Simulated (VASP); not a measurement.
## SrHfF3: single point with PBE

The system is SrHfF3.

```
Sr Hf F
1.0
     4.23192    0.00000    0.00000
     0.00000    4.23192    0.00000
     0.00000    0.00000    4.23192
Sr Hf F
1 1 3
Direct
  0.00000 0.00000 0.00000
  0.50000 0.50000 0.50000
  0.50000 0.50000 0.00000
  0.00000 0.50000 0.50000
  0.50000 0.00000 0.50000
```

- Program: VASP 6.6.1
- Task: single point
- Functional: PBE
- Potentials or basis: VASP PAW PBE potentials, release 64 (Sr_sv, Hf_pv, F)
- Cutoff: 600 eV
- k mesh: 6 × 6 × 6
- Occupations: tetrahedron
- Spin: no spin polarisation

The pressure is 15.3 GPa. The band gap on the k mesh is zero (an odd number of electrons rules out a gap without spin polarisation).

Levels at points of the mesh, in eV from the Fermi level:
```tsv
k point	band 17	band 18	band 19	band 20	band 21	band 22	band 23	band 24
(0.00, 0.00, 0.00)	-9.11	-9.11	-9.11	-2.69	-0.99	-0.99	-0.99	-0.36
(0.50, 0.00, 0.00)	-9.51	-9.22	-9.22	-0.45	-0.30	0.38	0.56	0.56
(0.50, 0.50, 0.00)	-9.48	-9.48	-8.80	0.18	0.18	0.22	0.58	2.04
(0.50, 0.50, 0.50)	-8.78	-8.78	-8.78	0.50	0.50	0.50	1.50	1.50
```

It took 35 s on 1 thread of Intel Xeon 8481C, with other jobs on the host, peak memory 0.24 GiB.

Caveat: the cell stands under pressure; spin-orbit coupling is left out, which moves the levels of the heavy elements; an odd number of electrons without spin polarisation forces a metal; a magnetic or distorted state may lie lower; tetrahedron occupations give inexact forces and stress in metals.
